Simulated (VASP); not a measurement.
# Al6O (Pm-3m) in VASP: relaxation of cell and atoms with PBE

Aim: the relaxation of cell and atoms of Al6O with PBE.

Everything below comes from runs of VASP 6.6.1. Logs are shortened: lines on timing, memory, paths and dates and some standing lists are left out, and cuts for length are marked.

**1. The cell of the first run**

The structure is cubic, space group Pm-3m (No. 221). The conventional cell has a = 4.532 Å, b = 4.532 Å, c = 4.532 Å, α = 90.00°, β = 90.00°, γ = 90.00°. Al (site symmetry 4mm) has 5 Al at 1.80 to 1.93 Å within 2.4 Å. Within 4.6 Å of O (site symmetry m-3m) lie 24 Al at 3.33 Å and 6 O at 4.53 Å.

The cell was generated, and may not be a known phase.

**2. Relaxation of cell and atoms, PBE**

The input, INCAR:

```
SYSTEM = Al6O
ALGO = Normal ; EDIFF = 1E-7
EDIFFG = -0.08 ; ENCUT = 600
GGA = PE ; GGA_COMPAT = .False.
IBRION = 2 ; ISIF = 3
ISMEAR = 0 ; LASPH = .True.
LCHARG = .False. ; LREAL = .False.
LWAVE = .False. ; NELM = 120
NELMIN = 4 ; NSW = 36
PREC = Accurate ; SIGMA = 0.2
```

The input, KPOINTS:

```
k-points
0
Gamma
  4 4 4
  0 0 0
```

The input, POSCAR:

```
Al6O
1.0
    4.5315538100      0.0000000000      0.0000000000
    0.0000000000      4.5315538100      0.0000000000
    0.0000000000      0.0000000000      4.5315538100
Al O
6 1
Direct
    0.6989178100      0.0000000000      0.0000000000
    0.3010821900      0.0000000000      0.0000000000
    0.0000000000      0.0000000000      0.6989178100
    0.0000000000      0.0000000000      0.3010821900
    0.0000000000      0.3010821900      0.0000000000
    0.0000000000      0.6989178100      0.0000000000
    0.5000000000      0.5000000000      0.5000000000
```

Potentials or basis: VASP PAW PBE potentials, release 64 (Al, O).

Launch:

```
$ cat potpaw_PBE.64/Al/POTCAR potpaw_PBE.64/O/POTCAR > POTCAR
$ mpirun -np 1 vasp_std > vasp.out
```

OUTCAR:

```text
SYSTEM = Al6O
   EDIFF = 1E-7
   EDIFFG = -0.08
   ENCUT = 600
   GGA = PE
   IBRION = 2
   ISIF = 3
   ISMEAR = 0
   LASPH = .True.
   LREAL = .False.
   NELM = 120
   NELMIN = 4
   NSW = 36
   PREC = Accurate

 ion  position               nearest neighbor table
   1  0.699  0.000  0.000-   2 1.80   3 1.93   4 1.93   5 1.93   6 1.93   2 2.73
   2  0.301  0.000  0.000-   1 1.80   3 1.93   4 1.93   5 1.93   6 1.93   1 2.73
   3  0.000  0.000  0.699-   4 1.80   2 1.93   1 1.93   5 1.93   6 1.93   4 2.73
   4  0.000  0.000  0.301-   3 1.80   2 1.93   1 1.93   5 1.93   6 1.93   3 2.73
   5  0.000  0.301  0.000-   6 1.80   2 1.93   3 1.93   4 1.93   1 1.93   6 2.73
   6  0.000  0.699  0.000-   5 1.80   2 1.93   3 1.93   4 1.93   1 1.93   5 2.73
   7  0.500  0.500  0.500-

  LATTYP: Found a simple cubic cell.
 ALAT       =     4.5315538100

  Lattice vectors:

 A1 = (   4.5315538100,   0.0000000000,   0.0000000000)
 A2 = (   0.0000000000,   4.5315538100,   0.0000000000)
 A3 = (   0.0000000000,   0.0000000000,   4.5315538100)

Analysis of symmetry for initial positions (statically):
=====================================================================
 Subroutine PRICEL returns:
 Original cell was already a primitive cell.

 Routine SETGRP: Setting up the symmetry group for a
 simple cubic supercell.

 Subroutine GETGRP returns: Found 48 space group operations
 (whereof 48 operations were pure point group operations)
 out of a pool of 48 trial point group operations.

The static configuration has the point symmetry O_h .

Analysis of symmetry for dynamics (positions and initial velocities):
=====================================================================
 Subroutine PRICEL returns:
 Original cell was already a primitive cell.

 Routine SETGRP: Setting up the symmetry group for a
 simple cubic supercell.

 Subroutine GETGRP returns: Found 48 space group operations
 (whereof 48 operations were pure point group operations)
 out of a pool of 48 trial point group operations.

The dynamic configuration has the point symmetry O_h .

 Subroutine INISYM returns: Found 48 space group operations
 (whereof 48 operations are pure point group operations),
 and found     1 'primitive' translations

----------------------------------------------------------------------------------------

                                     Primitive cell

  volume of cell :      93.0554

  direct lattice vectors                    reciprocal lattice vectors
     4.531553810  0.000000000  0.000000000     0.220674859  0.000000000  0.000000000
     0.000000000  4.531553810  0.000000000     0.000000000  0.220674859  0.000000000
     0.000000000  0.000000000  4.531553810     0.000000000  0.000000000  0.220674859

  length of vectors
     4.531553810  4.531553810  4.531553810     0.220674859  0.220674859  0.220674859

  position of ions in fractional coordinates (direct lattice)
     0.698917810  0.000000000  0.000000000
     0.301082190  0.000000000  0.000000000
     0.000000000  0.000000000  0.698917810
     0.000000000  0.000000000  0.301082190
     0.000000000  0.301082190  0.000000000
     0.000000000  0.698917810  0.000000000
     0.500000000  0.500000000  0.500000000

  ion indices of the primitive-cell ions
   primitive index   ion index
                 1           1
                 2           2
                 3           3
                 4           4
                 5           5
                 6           6
                 7           7

----------------------------------------------------------------------------------------

 KPOINTS: k-points

Automatic generation of k-mesh.
 Grid dimensions read from file:
 generate k-points for:    4    4    4

 Generating k-lattice:

  Cartesian coordinates                     Fractional coordinates (reciprocal lattice)
     0.055168715  0.000000000  0.000000000     0.250000000  0.000000000  0.000000000
     0.000000000  0.055168715  0.000000000     0.000000000  0.250000000  0.000000000
     0.000000000  0.000000000  0.055168715     0.000000000  0.000000000  0.250000000

  Length of vectors
     0.055168715  0.055168715  0.055168715

  Shift w.r.t. Gamma in fractional coordinates (k-lattice)
     0.000000000  0.000000000  0.000000000

 Subroutine IBZKPT returns following result:
 ===========================================

 Found     10 irreducible k-points:

 Following reciprocal coordinates:
            Coordinates               Weight
  0.000000  0.000000  0.000000      1.000000
  0.250000  0.000000  0.000000      6.000000
  0.500000  0.000000  0.000000      3.000000
  0.250000  0.250000  0.000000     12.000000
  0.500000  0.250000  0.000000     12.000000
  0.500000  0.500000  0.000000      3.000000
  0.250000  0.250000  0.250000      8.000000
  0.500000  0.250000  0.250000     12.000000
  0.500000  0.500000  0.250000      6.000000
  0.500000  0.500000  0.500000      1.000000
   k-points           NKPTS =     10   k-points in BZ     NKDIM =     10   number of bands    NBANDS=     16
   number of dos      NEDOS =    301   number of ions     NIONS =      7
   total plane-waves  NPLWV =  46656
   dimension x,y,z NGX =    36 NGY =   36 NGZ =   36
   dimension x,y,z NGXF=    72 NGYF=   72 NGZF=   72
   ions per type =               6   1
   NGX,Y,Z   is equivalent  to a cutoff of  13.21, 13.21, 13.21 a.u.
   NGXF,Y,Z  is equivalent  to a cutoff of  26.41, 26.41, 26.41 a.u.
 SYSTEM =  Al6O
   PREC   = accura    normal or accurate (medium, high low for compatibility)
   ISTART =      0    job   : 0-new  1-cont  2-samecut
   ICHARG =      2    charge: 1-file 2-atom 10-const
   ISPIN  =      1    spin polarized calculation?
   LNONCOLLINEAR =      F non collinear calculations
   LSORBIT =      F    spin-orbit coupling
   LASPH  =      T    aspherical Exc in radial PAW
   ENCUT  =  600.0 eV  44.10 Ry    6.64 a.u.   9.05  9.05  9.05*2*pi/ulx,y,z
   NELM   =    120;   NELMIN=  4; NELMDL= -5     # of ELM steps
   EDIFF  = 0.1E-06   stopping-criterion for ELM
   LREAL  =      F    real-space projection
   EDIFFG = -.8E-01   stopping-criterion for IOM
   NSW    =     36    number of steps for IOM
   IBRION =      2    ionic relax: 0-MD 1-quasi-New 2-CG
   NFREE  =      1    steps in history (QN), initial steepest desc. (CG)
   ISIF   =      3    stress and relaxation
   ISYM   =      2    0-nonsym 1-usesym 2-fastsym
   POTIM  = 0.5000    time-step for ionic-motion
   TEBEG  =    0.0;   TEEND  =   0.0 temperature during run
   PSTRESS=    0.0 pullay stress
   NELECT =      24.0000    total number of electrons
   NUPDOWN=      -1.0000    fix difference up-down
   EMIN   =  10.00;   EMAX   =-10.00  energy-range for DOS
   EFERMI =   0.00;   METHOD = LEGACY
   ISMEAR =     0;   SIGMA  =   0.20  broadening in eV -4-tet -1-fermi 0-gaus
   EFERMI_NEDOS =   21; number of points for ismear=-14 and -15
   IALGO  =     38    algorithm
   IMIX   =      4    mixing-type and parameters
     AMIX     =   0.40;   BMIX     =  1.00
     AMIX_MAG =   1.60;   BMIX_MAG =  1.00
  volume/ion in A,a.u.               =      13.29        89.71
  Fermi-wavevector in a.u.,A,eV,Ry     =   1.042073  1.969232 14.774783  1.085916
  Thomas-Fermi vector in A             =   2.176722
   LORBIT       =      0    0 simple, 1 ext, 2 COOP (PROOUT), +10 PAW based schemes
   GGA     = PE    functional components
   LHFCALC =     F    Hartree Fock is set to
   AEXX    =    0.0000 exact exchange contribution
   IVDW    =     0    specifies the selected vdW correction
   LEPSILON=     F    determine dielectric tensor
   LRPA    =     F    only Hartree local field effects (RPA)
 conjugate gradient relaxation of ions
 non-spin polarized calculation
 Gauss-broadening in eV      SIGMA  =   0.20
  energy-cutoff  :      600.00
  volume of cell :       93.06
 maximum number of plane-waves:      3136
   NGX = 19   NGY = 19   NGZ = 19

--------------------------------------- Ionic step        1  -------------------------------------------

 number of electron      24.0000003 magnetization

 Free energy of the ion-electron system (eV)
  ---------------------------------------------------
  ext. energy  EPLUGINS =         0.00000000
  ---------------------------------------------------
  free energy    TOTEN  =        17.23893021 eV

  energy without entropy =       17.35422093  energy(sigma->0) =       17.29657557

------------------------ aborting loop because EDIFF is reached ----------------------------------------

  FORCE on cell =-STRESS in cart. coord.  units (eV):
  Direction    XX          YY          ZZ          XY          YZ          ZX
  --------------------------------------------------------------------------------------
  -------------------------------------------------------------------------------------
  Total       96.5587266     96.5587266     96.5587266      0.0000000      0.0000000      0.0000000
  in kB     1662.4963013   1662.4963013   1662.4963013      0.0000000      0.0000000      0.0000000
  external PRESSURE =    1662.4963013 kB  Pullay stress =       0.0000000 kB
[... 880 lines left out ...]
  band No.  band energies     occupation
      1     -10.8167      2.00000
      2      -5.1380      2.00000
      3      -2.3061      2.00000
      4      -2.3061      2.00000
      5      -2.3061      2.00000
      6       1.3775      2.00000
[... 8 lines left out ...]
     15       8.1030      0.00000
     16       9.1995      0.00000

[... ionic steps 4 to 29 ...]

--------------------------------------- Ionic step       30  -------------------------------------------

 number of electron      24.0000002 magnetization

------------------------ aborting loop because EDIFF is reached ----------------------------------------

  FORCE on cell =-STRESS in cart. coord.  units (eV):
  Direction    XX          YY          ZZ          XY          YZ          ZX
  --------------------------------------------------------------------------------------
  -------------------------------------------------------------------------------------
  Total       -0.6899554     -0.6899554     -0.6899554      0.0000000     -0.0000000      0.0000000
  in kB       -4.7182310     -4.7182310     -4.7182310      0.0000000     -0.0000000      0.0000000
  external PRESSURE =      -4.7182310 kB  Pullay stress =       0.0000000 kB
[... 67 lines left out ...]
  energy  without entropy=      -18.8619845587  energy(sigma->0) =      -19.01658157

--------------------------------------- Ionic step       32  -------------------------------------------

 number of electron      23.9999999 magnetization

 Free energy of the ion-electron system (eV)
  ---------------------------------------------------
  ext. energy  EPLUGINS =         0.00000000
  ---------------------------------------------------
  free energy    TOTEN  =       -19.17686454 eV

  energy without entropy =      -18.87077998  energy(sigma->0) =      -19.02382226

 E-fermi :   0.2435     XC(G=0):  -6.8039

 val. band max:        0.2323171266   @ k =   0.5000   0.5000   0.5000
 cond. band min:       0.2579640370   @ k =   0.5000   0.2500   0.0000
 fundamental gap:      0.0256469104
 Fermi energy:         0.2434942830

 k-point     1 :       0.0000    0.0000    0.0000
  band No.  band energies     occupation
      1     -14.6975      2.00000
      2      -8.1763      2.00000
      3      -3.5106      2.00000
      4      -3.5106      2.00000
      5      -3.5106      2.00000
      6      -3.3199      2.00000
[... 213 lines left out ...]
  FREE ENERGIE OF THE ION-ELECTRON SYSTEM (eV)
  ---------------------------------------------------
  free  energy   TOTEN  =       -19.1768645360 eV

  energy  without entropy=      -18.8707799753  energy(sigma->0) =      -19.02382226

 reached required accuracy - stopping structural energy minimisation
```

Run time: 14 min. Hardware: 1 thread of Intel Xeon (Emerald Rapids), shared host; peak memory 0.22 GiB.

Results:

```
Free energy                           : -19.1769 eV
Relaxed volume                        : 33.17 Å³/atom
Relaxed cell                          : a = 6.147 Å, b = 6.147 Å, c = 6.147 Å, α = 90.00°, β = 90.00°, γ = 90.00°
Space group after relaxing (to 0.1 Å) : Pm-3m (No. 221)
Pressure after relaxing               : -0.2 GPa
Largest force after relaxing          : 0.069 eV/Å
Band gap on the k mesh                : zero (bands 12 and 13 overlap by 0.82 eV)
```

Forces in eV/Å, atoms in the order of the input:
```
Al  -0.069  0.000  0.000
Al   0.069  0.000  0.000
Al   0.000  0.000 -0.069
Al   0.000  0.000  0.069
Al   0.000  0.069  0.000
Al   0.000 -0.069  0.000
O    0.000  0.000  0.000
```

Final structure:
```
CELL_PARAMETERS angstrom
6.14660 0.00000 0.00000
0.00000 6.14660 0.00000
0.00000 0.00000 6.14660
ATOMIC_POSITIONS crystal
Al 0.69735 0.00000 0.00000
Al 0.30265 0.00000 0.00000
Al 0.00000 0.00000 0.69735
Al 0.00000 0.00000 0.30265
Al 0.00000 0.30265 0.00000
Al 0.00000 0.69735 0.00000
O 0.50000 0.50000 0.50000
```

Levels at points of the mesh, in eV from the Fermi level:
| k point | band 10 | band 11 | band 12 | band 13 | band 14 | band 15 |
| --- | --- | --- | --- | --- | --- | --- |
| (0.00, 0.00, 0.00) | -0.19 | -0.19 | 0.69 | 0.69 | 0.69 | 2.36 |
| (0.50, 0.00, 0.00) | -0.28 | -0.17 | 0.10 | 0.10 | 0.73 | 1.90 |
| (0.50, 0.50, 0.00) | -0.21 | -0.19 | -0.19 | -0.13 | -0.13 | 2.55 |
| (0.50, 0.50, 0.50) | -0.01 | -0.01 | 0.02 | 0.02 | 0.02 | 2.47 |

Caveat: the volume moved by over 15 % at a fixed basis, so the end points are rough; the relaxation stopped at a loose force limit of 0.08 eV/Å, so its end isn't a converged minimum.

The gap in the log of VASP goes by the Fermi energy; the results here count the filled bands.